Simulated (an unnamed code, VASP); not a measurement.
## ZnGe2: VASP beside the unnamed code

Contents of INCAR:

```
SYSTEM = ZnGe2
  ALGO = Normal
  EDIFF = 1E-6
  EDIFFG = -0.04
  ENCUT = 600
  GGA = PE
  IBRION = 2
  ISIF = 3
  ISMEAR = 0
  LASPH = .TRUE.
  LCHARG = .FALSE.
  LREAL = .FALSE.
  LWAVE = .FALSE.
  NELM = 60
  NSW = 90
  PREC = Accurate
  SIGMA = 0.1
```

The input KPOINTS:

```
k-points
0
G
  4 4 4
  0 0 0
```

POSCAR

```
ZnGe2
1.0
    0.0000000000      3.6837639808      3.6837639808
    3.6837639808      0.0000000000      3.6837639808
    3.6837639808      3.6837639808      0.0000000000
Zn Ge
2 4
Direct
    0.0000000000      0.0000000000      0.0000000000
    0.2500000000      0.2500000000      0.2500000000
    0.6250000000      0.6250000000      0.6250000000
    0.1250000000      0.6250000000      0.6250000000
    0.6250000000      0.6250000000      0.1250000000
    0.6250000000      0.1250000000      0.6250000000
```

Input for the unnamed code:

```yaml
crystal:
  lattice:
    - [0.0, 3.6837639808, 3.6837639808]
    - [3.6837639808, 0.0, 3.6837639808]
    - [3.6837639808, 3.6837639808, 0.0]
  atoms:
    - { symbol: Zn, position: [0.0, 0.0, 0.0] }
    - { symbol: Zn, position: [0.25, 0.25, 0.25] }
    - { symbol: Ge, position: [0.625, 0.625, 0.625] }
    - { symbol: Ge, position: [0.125, 0.625, 0.625] }
    - { symbol: Ge, position: [0.625, 0.625, 0.125] }
    - { symbol: Ge, position: [0.625, 0.125, 0.625] }
basis:
  ecutwfc: 420
kpoints:
  mp_grid: { grid: [4, 4, 4] }
hamiltonian:
  xc: pbe
scf:
  occupations: { method: gaussian, width: 0.1 }
  lower_state_search: "off"
output:
  forces: true
  stress: true
  eigenvalues: true
relax:
  adjacent_minimum: "off"
  f_tol: 0.04
  max_steps: 70
  cell: { stress_tol: 0.4 }
```

Alike in both runs: task relaxation of cell and atoms; functional PBE; k mesh 4 × 4 × 4; occupations gaussian, width 0.1 eV; no spin polarisation.

|  | VASP | unnamed code |
| --- | --- | --- |
| version | VASP 6.6.1 | unnamed code |
| potentials or method | VASP PAW PBE potentials, release 64 (Zn, Ge_d), cutoff 600 eV | scalar-relativistic, plane waves, PAW |
| valence electrons in the cell | 80 | 80 |

The unnamed code gave:

```
gap on the k mesh at the Fermi level, each at its own relaxed structure (eV) : none
relaxed volume (Å³/atom)                                                     : 20.52
relaxed cell length with the largest relative difference (Å)                 : 5.584
```

Q: Estimate VASP's values.

A: gap on the k mesh at the Fermi level, each at its own relaxed structure (eV): none; relaxed volume (Å³/atom): 20.55; relaxed cell length with the largest relative difference (Å): 5.587.

A gap of «none» marks a metal or a gap that the smearing closes.

The k mesh is coarse, so the values compare programs but aren't converged. Noted on VASP's run: the volume moved by over 15 %.

How long it took:

- unnamed code: 17 s of wall time on 1 thread of an Arm Neoverse V1, started by `dft run input.yaml --threads 1 --pin off --max-ram 2560MiB --backend cpu --events-out ev --progress --plain --runs-dir out`.

Each run was timed once on a shared host, so it is rough. The unnamed code's time covers its whole relaxation, of 5 steps. The unnamed code was a development build.
